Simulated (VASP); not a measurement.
# Al3Cu2 (Pm-3m) in VASP: single point with PBE

Aim: the single point of Al3Cu2 with PBE.

Everything below comes from runs of VASP 6.6.1. Logs are shortened: lines on timing, memory, paths and dates and some standing lists are left out, and cuts for length are marked.

### 1 The cell of the first run

It takes space group Pm-3m (No. 221, cubic). The conventional cell has a = 4.515 Å, b = 4.515 Å, c = 4.515 Å, α = 90.00°, β = 90.00°, γ = 90.00°. Al (site symmetry 4/mmm) has 2 Cu at 2.26 Å within 3.0 Å. Cu (site symmetry m-3m) has 12 Al at 3.19 Å and 8 Cu at 3.91 Å within 4.2 Å. Within 3.0 Å of Cu (site symmetry m-3m) lie 6 Al at 2.26 Å.

### 2 Single point, PBE

Contents of POSCAR:

```
Al3Cu2
1.0
    4.5152491019      0.0000000000      0.0000000000
    0.0000000000      4.5152491019      0.0000000000
    0.0000000000      0.0000000000      4.5152491019
Al Cu
3 2
Direct
    0.5000000000      0.0000000000      0.0000000000
    0.0000000000      0.5000000000      0.0000000000
    0.0000000000      0.0000000000      0.5000000000
    0.5000000000      0.5000000000      0.5000000000
    0.0000000000      0.0000000000      0.0000000000
```

Contents of INCAR.step1:

```
SYSTEM = Al3Cu2
PREC = Accurate
ENCUT = 520
EDIFF = 1E-6
ISMEAR = 0
SIGMA = 0.1
LREAL = .False.
LASPH = .True.
NELM = 100
ALGO = Normal
ISIF = 2
LWAVE = .False.
LCHARG = .True.
LMAXMIX = 4
GGA = PE
NBANDS = 24
```

Contents of KPOINTS.step1:

```
regular mesh
0
Gamma
  8 8 8
  0 0 0
```

Contents of INCAR.step2:

```
SYSTEM = Al3Cu2
PREC = Accurate
ENCUT = 520
EDIFF = 1E-6
ISMEAR = -5
SIGMA = 0.1
LREAL = .False.
LASPH = .True.
NELM = 100
ALGO = Normal
ISIF = 2
LWAVE = .False.
LCHARG = .False.
LMAXMIX = 4
GGA = PE
LORBIT = 11
NBANDS = 24
NEDOS = 1001
ICHARG = 11
```

Contents of KPOINTS.step2:

```
regular mesh
0
Gamma
  12 12 12
  0 0 0
```

Potentials or basis: VASP PAW PBE potentials, release 64 (Al, Cu).

Started as:

```bash
$ cat potpaw_PBE.64/Al/POTCAR potpaw_PBE.64/Cu/POTCAR > POTCAR
$ cp INCAR.step1 INCAR
$ cp KPOINTS.step1 KPOINTS
$ mpirun -np 1 vasp_std > vasp.out
$ cp INCAR.step2 INCAR
$ cp KPOINTS.step2 KPOINTS
$ mpirun -np 1 vasp_std > vasp.out
```

OUTCAR:

```text
SYSTEM = Al3Cu2
   PREC = Accurate
   ENCUT = 520
   EDIFF = 1E-6
   ISMEAR = -5
   LREAL = .False.
   LASPH = .True.
   NELM = 100
   ISIF = 2
   GGA = PE
   LORBIT = 11
   ICHARG = 11

 ion  position               nearest neighbor table
   1  0.500  0.000  0.000-   5 2.26   5 2.26   2 3.19   3 3.19   2 3.19   2 3.19   3 3.19   3 3.19
                             3 3.19   2 3.19
   2  0.000  0.500  0.000-   5 2.26   5 2.26   1 3.19   3 3.19   1 3.19   3 3.19   3 3.19   3 3.19
                             1 3.19   1 3.19
   3  0.000  0.000  0.500-   5 2.26   5 2.26   1 3.19   1 3.19   2 3.19   2 3.19   2 3.19   2 3.19
                             1 3.19   1 3.19
   4  0.500  0.500  0.500-
   5  0.000  0.000  0.000-   1 2.26   2 2.26   3 2.26   3 2.26   2 2.26   1 2.26

  LATTYP: Found a simple cubic cell.
 ALAT       =     4.5152491019

  Lattice vectors:

 A1 = (   4.5152491019,   0.0000000000,   0.0000000000)
 A2 = (   0.0000000000,   4.5152491019,   0.0000000000)
 A3 = (   0.0000000000,   0.0000000000,   4.5152491019)

Analysis of symmetry for initial positions (statically):
=====================================================================
 Subroutine PRICEL returns:
 Original cell was already a primitive cell.

 Routine SETGRP: Setting up the symmetry group for a
 simple cubic supercell.

 Subroutine GETGRP returns: Found 48 space group operations
 (whereof 48 operations were pure point group operations)
 out of a pool of 48 trial point group operations.

The static configuration has the point symmetry O_h .

Analysis of symmetry for dynamics (positions and initial velocities):
=====================================================================
 Subroutine PRICEL returns:
 Original cell was already a primitive cell.

 Routine SETGRP: Setting up the symmetry group for a
 simple cubic supercell.

 Subroutine GETGRP returns: Found 48 space group operations
 (whereof 48 operations were pure point group operations)
 out of a pool of 48 trial point group operations.

The dynamic configuration has the point symmetry O_h .

 Subroutine INISYM returns: Found 48 space group operations
 (whereof 48 operations are pure point group operations),
 and found     1 'primitive' translations

----------------------------------------------------------------------------------------

                                     Primitive cell

  volume of cell :      92.0545

  direct lattice vectors                    reciprocal lattice vectors
     4.515249102  0.000000000  0.000000000     0.221471723  0.000000000  0.000000000
     0.000000000  4.515249102  0.000000000     0.000000000  0.221471723  0.000000000
     0.000000000  0.000000000  4.515249102     0.000000000  0.000000000  0.221471723

  length of vectors
     4.515249102  4.515249102  4.515249102     0.221471723  0.221471723  0.221471723

  position of ions in fractional coordinates (direct lattice)
     0.500000000  0.000000000  0.000000000
     0.000000000  0.500000000  0.000000000
     0.000000000  0.000000000  0.500000000
     0.500000000  0.500000000  0.500000000
     0.000000000  0.000000000  0.000000000

  ion indices of the primitive-cell ions
   primitive index   ion index
                 1           1
                 2           2
                 3           3
                 4           4
                 5           5

----------------------------------------------------------------------------------------

 KPOINTS: regular mesh

Automatic generation of k-mesh.
 Grid dimensions read from file:
 generate k-points for:   12   12   12

 Generating k-lattice:

  Cartesian coordinates                     Fractional coordinates (reciprocal lattice)
     0.018455977  0.000000000  0.000000000     0.083333333  0.000000000  0.000000000
     0.000000000  0.018455977  0.000000000     0.000000000  0.083333333  0.000000000
     0.000000000  0.000000000  0.018455977     0.000000000  0.000000000  0.083333333

  Length of vectors
     0.018455977  0.018455977  0.018455977

  Shift w.r.t. Gamma in fractional coordinates (k-lattice)
     0.000000000  0.000000000  0.000000000

 TETIRR: Found    854 inequivalent tetrahedra from    10368

 Subroutine IBZKPT returns following result:
 ===========================================

 Found     84 irreducible k-points:

 Following reciprocal coordinates:
            Coordinates               Weight
  0.000000  0.000000  0.000000      1.000000
  0.083333  0.000000  0.000000      6.000000
  0.166667  0.000000  0.000000      6.000000
  0.250000  0.000000  0.000000      6.000000
  0.333333  0.000000  0.000000      6.000000
  0.416667  0.000000  0.000000      6.000000
[... 16 lines left out ...]
  0.333333  0.333333  0.000000     12.000000
  0.416667  0.333333  0.000000     24.000000
 [... further k-points ...]
   k-points           NKPTS =     84   k-points in BZ     NKDIM =     84   number of bands    NBANDS=     24
   number of dos      NEDOS =   1001   number of ions     NIONS =      5
   total plane-waves  NPLWV =  46656
   dimension x,y,z NGX =    36 NGY =   36 NGZ =   36
   dimension x,y,z NGXF=    72 NGYF=   72 NGZF=   72
   ions per type =               3   2
   NGX,Y,Z   is equivalent  to a cutoff of  13.25, 13.25, 13.25 a.u.
   NGXF,Y,Z  is equivalent  to a cutoff of  26.51, 26.51, 26.51 a.u.
 SYSTEM =  Al3Cu2
   PREC   = accura    normal or accurate (medium, high low for compatibility)
   ISTART =      0    job   : 0-new  1-cont  2-samecut
   ICHARG =     11    charge: 1-file 2-atom 10-const
   ISPIN  =      1    spin polarized calculation?
   LNONCOLLINEAR =      F non collinear calculations
   LSORBIT =      F    spin-orbit coupling
   LASPH  =      T    aspherical Exc in radial PAW
   ENCUT  =  520.0 eV  38.22 Ry    6.18 a.u.   8.40  8.40  8.40*2*pi/ulx,y,z
   NELM   =    100;   NELMIN=  2; NELMDL=  0     # of ELM steps
   EDIFF  = 0.1E-05   stopping-criterion for ELM
   LREAL  =      F    real-space projection
   EDIFFG = 0.1E-04   stopping-criterion for IOM
   NSW    =      0    number of steps for IOM
   IBRION =     -1    ionic relax: 0-MD 1-quasi-New 2-CG
   NFREE  =      0    steps in history (QN), initial steepest desc. (CG)
   ISIF   =      2    stress and relaxation
   ISYM   =      2    0-nonsym 1-usesym 2-fastsym
   POTIM  = 0.5000    time-step for ionic-motion
   TEBEG  =    0.0;   TEEND  =   0.0 temperature during run
   PSTRESS=    0.0 pullay stress
   NELECT =      31.0000    total number of electrons
   NUPDOWN=      -1.0000    fix difference up-down
   EMIN   =  10.00;   EMAX   =-10.00  energy-range for DOS
   EFERMI =   0.00;   METHOD = LEGACY
   ISMEAR =    -5;   SIGMA  =   0.10  broadening in eV -4-tet -1-fermi 0-gaus
   EFERMI_NEDOS =   21; number of points for ismear=-14 and -15
   IALGO  =     38    algorithm
   IMIX   =      4    mixing-type and parameters
     AMIX     =   0.40;   BMIX     =  1.00
     AMIX_MAG =   1.60;   BMIX_MAG =  1.00
  volume/ion in A,a.u.               =      18.41       124.24
  Fermi-wavevector in a.u.,A,eV,Ry     =   1.138974  2.152348 17.650307  1.297261
  Thomas-Fermi vector in A             =   2.275678
   LORBIT       =     11    0 simple, 1 ext, 2 COOP (PROOUT), +10 PAW based schemes
   GGA     = PE    functional components
   LHFCALC =     F    Hartree Fock is set to
   AEXX    =    0.0000 exact exchange contribution
   IVDW    =     0    specifies the selected vdW correction
   LEPSILON=     F    determine dielectric tensor
   LRPA    =     F    only Hartree local field effects (RPA)
 non-spin polarized calculation
 Fermi weights with tetrahedron method with Bloechl corrections
  energy-cutoff  :      520.00
  volume of cell :       92.05
 maximum number of plane-waves:      2517
 NGX is ok and might be reduce to    36

 number of electron      31.0000024 magnetization

 Free energy of the ion-electron system (eV)
  ---------------------------------------------------
  ext. energy  EPLUGINS =         0.00000000
  ---------------------------------------------------
  free energy    TOTEN  =       -16.65868926 eV

  energy without entropy =      -16.65868926  energy(sigma->0) =      -16.65868926

 E-fermi :   5.8631     XC(G=0):  -9.9064

 val. band max:        6.0050417887   @ k =   0.5000   0.0000   0.0000
 cond. band min:       5.7250482100   @ k =   0.2500   0.0000   0.0000
 fundamental gap:     -0.2799935787
 Fermi energy:         5.8631157202

 k-point     1 :       0.0000    0.0000    0.0000
  band No.  band energies     occupation
      1      -3.9096      2.00000
      2      -0.0974      2.00000
      3      -0.0974      2.00000
      4       0.7537      2.00000
      5       0.7537      2.00000
      6       0.7537      2.00000
[... 16 lines left out ...]
     23      10.0549      0.00000
     24      12.0606      0.00000

 k-point     2 :       0.0833    0.0000    0.0000
  band No.  band energies     occupation
      1      -3.8629      2.00000
      2      -0.1010      2.00000
      3      -0.0923      2.00000
      4       0.7462      2.00000
      5       0.7462      2.00000
      6       0.7546      2.00000
[... 16 lines left out ...]
     23      10.0434      0.00000
     24      12.0937      0.00000

 k-point     3 :       0.1667    0.0000    0.0000
  band No.  band energies     occupation
      1      -3.7250      2.00000
      2      -0.1260      2.00000
      3      -0.0782      2.00000
      4       0.7263      2.00000
      5       0.7263      2.00000
      6       0.7570      2.00000
[... 16 lines left out ...]
     23      10.1844      0.00000
     24      12.1912      0.00000

 k-point     4 :       0.2500    0.0000    0.0000
  band No.  band energies     occupation
      1      -3.5031      2.00000
      2      -0.2349      2.00000
      3      -0.0588      2.00000
      4       0.7006      2.00000
      5       0.7006      2.00000
      6       0.7602      2.00000
[... 16 lines left out ...]
     23      10.4120      0.00000
     24      12.3469      0.00000

 k-point     5 :       0.3333    0.0000    0.0000
  band No.  band energies     occupation
      1      -3.2168      2.00000
      2      -0.5502      2.00000
      3      -0.0393      2.00000
      4       0.5287      2.00000
      5       0.6762      2.00000
      6       0.6762      2.00000
[... 16 lines left out ...]
     23      10.6965      0.00000
     24      12.5432      0.00000

 k-point     6 :       0.4167    0.0000    0.0000
  band No.  band energies     occupation
      1      -2.9221      2.00000
      2      -0.9753      2.00000
      3      -0.0250      2.00000
      4       0.4021      2.00000
      5       0.6592      2.00000
      6       0.6592      2.00000
[... 16 lines left out ...]
     23      11.0513      0.00000
     24      12.7338      0.00000
[... 379 lines left out ...]
 k-point    21 :       0.4167    0.2500    0.0000
  band No.  band energies     occupation
      1      -2.5207      2.00000
      2      -0.6328      2.00000
      3      -0.0099      2.00000
      4       0.3833      2.00000
      5       0.6071      2.00000
      6       0.6639      2.00000
[... 16 lines left out ...]
     23      11.0722      0.00000
     24      11.1644      0.00000

 k-point    22 :       0.5000    0.2500    0.0000
  band No.  band energies     occupation
      1      -2.3740      2.00000
      2      -0.8223      2.00000
      3       0.0021      2.00000
      4       0.3812      2.00000
      5       0.5626      2.00000
      6       0.6577      2.00000
[... 16 lines left out ...]
     23      10.8358      0.00000
     24      10.9738      0.00000

 k-point    23 :       0.3333    0.3333    0.0000
  band No.  band energies     occupation
      1      -2.5304      2.00000
      2      -0.1841      2.00000
      3      -0.0984      2.00000
      4       0.3611      2.00000
      5       0.6815      2.00000
      6       0.6861      2.00000
[... 16 lines left out ...]
     23      10.8858      0.00000
     24      10.9972      0.00000

 k-point    24 :       0.4167    0.3333    0.0000
  band No.  band energies     occupation
      1      -2.2411      2.00000
      2      -0.4025      2.00000
      3      -0.0276      2.00000
      4       0.3430      2.00000
      5       0.5661      2.00000
      6       0.6662      2.00000
[... 16 lines left out ...]
     23      10.4443      0.00000
     24      11.6230      0.00000

 [... further k-points ...]

------------------------ aborting loop because EDIFF is reached ----------------------------------------

  FORCE on cell =-STRESS in cart. coord.  units (eV):
  Direction    XX          YY          ZZ          XY          YZ          ZX
  --------------------------------------------------------------------------------------
  -------------------------------------------------------------------------------------
  Total       -1.3058597     -1.3058597     -1.3058597      0.0000000      0.0000000     -0.0000000
  in kB      -22.7280390    -22.7280390    -22.7280390      0.0000000      0.0000000     -0.0000000
  external PRESSURE =     -22.7280390 kB  Pullay stress =       0.0000000 kB

 VOLUME and BASIS-vectors are now :
 -----------------------------------------------------------------------------
  energy-cutoff  :      520.00
  volume of cell :       92.05
      direct lattice vectors                 reciprocal lattice vectors
     4.515249102  0.000000000  0.000000000     0.221471723  0.000000000  0.000000000
     0.000000000  4.515249102  0.000000000     0.000000000  0.221471723  0.000000000
     0.000000000  0.000000000  4.515249102     0.000000000  0.000000000  0.221471723

 POSITION                                       TOTAL-FORCE (eV/Angst)
 -----------------------------------------------------------------------------------
      2.25762      0.00000      0.00000         0.000000      0.000000      0.000000
      0.00000      2.25762      0.00000         0.000000      0.000000      0.000000
      0.00000      0.00000      2.25762         0.000000      0.000000      0.000000
      2.25762      2.25762      2.25762         0.000000      0.000000      0.000000
      0.00000      0.00000      0.00000         0.000000      0.000000      0.000000
 -----------------------------------------------------------------------------------
    total drift:                                0.000000      0.000000      0.000000

  FREE ENERGIE OF THE ION-ELECTRON SYSTEM (eV)
  ---------------------------------------------------
  free  energy   TOTEN  =       -16.6586892552 eV

  energy  without entropy=      -16.6586892552  energy(sigma->0) =      -16.65868926

 total charge

# of ion       s       p       d       tot
------------------------------------------
    1        0.446   0.308   0.000   0.754
    2        0.446   0.308   0.000   0.754
    3        0.446   0.308   0.000   0.754
    4        0.451   0.131   9.198   9.780
    5        0.616   0.714   9.111  10.441
--------------------------------------------------
tot          2.405   1.768  18.308  22.481
```

It took 1.8 min on 1 thread of Intel Xeon Platinum 8488C (Sapphire Rapids), shared host; peak memory 0.29 GiB.

Results:

```yaml
Valence_electrons_inside_the_program's_atomic_spheres: Al 0.75; Cu 9.78, 10.44
```

Caveat: tetrahedron occupations give inexact forces and stress in metals.
